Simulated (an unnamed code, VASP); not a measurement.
# ZnSiP2: VASP beside the unnamed code

File INCAR:

```
SYSTEM = ZnSiP2
PREC = Accurate
ENCUT = 500
EDIFF = 1E-6
ISMEAR = 0
SIGMA = 0.01
LREAL = .False.
LASPH = .True.
NELM = 120
ALGO = Normal
ISIF = 2
LWAVE = .False.
LCHARG = .False.
GGA = CA
NBANDS = 36
GGA_COMPAT = .False.
```

File KPOINTS:

```
Automatic mesh
0
Gamma
  6 6 6
  0 0 0
```

POSCAR

```
ZnSiP2
1.0
   -2.6867032364      2.6867032364      5.2300306318
    2.6867032364     -2.6867032364      5.2300306318
    2.6867032364      2.6867032364     -5.2300306318
Zn P Si
2 4 2
Direct
    0.7500000000      0.2500000000      0.5000000000
    0.0000000000      0.0000000000      0.0000000000
    0.1423012000      0.6250000000      0.0173012000
    0.6076988000      0.1250000000      0.9826988000
    0.8750000000      0.8576988000      0.4826988000
    0.3750000000      0.3923012000      0.5173012000
    0.2500000000      0.7500000000      0.5000000000
    0.5000000000      0.5000000000      0.0000000000
```

input.yaml

```yaml
crystal:
  lattice:
    - [-2.6867032364, 2.6867032364, 5.2300306318]
    - [2.6867032364, -2.6867032364, 5.2300306318]
    - [2.6867032364, 2.6867032364, -5.2300306318]
  atoms:
    - { symbol: Zn, position: [0.75, 0.25, 0.5] }
    - { symbol: Zn, position: [0.0, 0.0, 0.0] }
    - { symbol: P, position: [0.1423012, 0.625, 0.0173012] }
    - { symbol: P, position: [0.6076988, 0.125, 0.9826988] }
    - { symbol: P, position: [0.875, 0.8576988, 0.4826988] }
    - { symbol: P, position: [0.375, 0.3923012, 0.5173012] }
    - { symbol: Si, position: [0.25, 0.75, 0.5] }
    - { symbol: Si, position: [0.5, 0.5, 0.0] }
kpoints:
  mp_grid: { grid: [6, 6, 6] }
  band_path:
    path:
      - [0.0, 0.0, 0.0]
      - [0.0, 0.0, 0.5]
      - [0.25, 0.25, 0.25]
      - [0.0, 0.5, 0.0]
      - [0.5, 0.5, -0.5]
      - [0.3159737151, 0.6840262849, -0.3159737151]
      - [-0.3159737151, 0.3159737151, 0.3159737151]
      - [-0.1319474302, 0.1319474302, 0.5]
      - [0.5, 0.5, -0.1319474302]
    npoints: 1
hamiltonian:
  xc: lda
scf:
  occupations: { method: fixed }
  n_extra_bands: 6
output:
  forces: true
  stress: true
  eigenvalues: true
  write_density: true
  write_potential: true
  elf: true
  volumetric_format: npy
```

Alike in both runs: functional LDA; k mesh 6 × 6 × 6; no spin polarisation.

|  | VASP | unnamed code |
| --- | --- | --- |
| version | VASP 6.6.1 | unnamed code |
| potentials or method | VASP PAW LDA potentials, release 64 (Zn, P, Si) | unnamed-code PAW |
| plane-wave cutoff (eV) | 500 | 420 |
| occupations | gaussian, width 0.01 eV | fixed |
| valence electrons in the cell | 52 | 52 |
| task | single point | band structure |

```tsv
	VASP	unnamed code	unnamed code less VASP
gap on the k mesh at the Fermi level (eV)	1.19	1.19	0.000
least direct gap on the mesh (eV)	1.19	1.19	0.000
pressure (GPa)	-2.7	-2.8	-0.12
traceless stress, the component that is largest in VASP (GPa)	0.12	0.13	+0.007
rms of the force components (eV/Å)	0.077	0.089	+0.0118
```

LDA's correlation is that of Perdew and Zunger in VASP and of Perdew and Wang (1992) in the unnamed code. Atom by atom the forces differ by 0.012 eV/Å (rms over components).

Run times:

- unnamed code: 7.9 s of wall time on 2 threads of an AMD EPYC 7R13 (Zen 3), started by `dft run input.yaml --threads 2 --pin off --max-ram 29491MiB --backend cpu --events-out ev --progress --plain --runs-dir out`.

Each time is that of a single run on a host shared with other jobs, which can slow it. A time includes anything else that the run computed. The unnamed code was a development build.
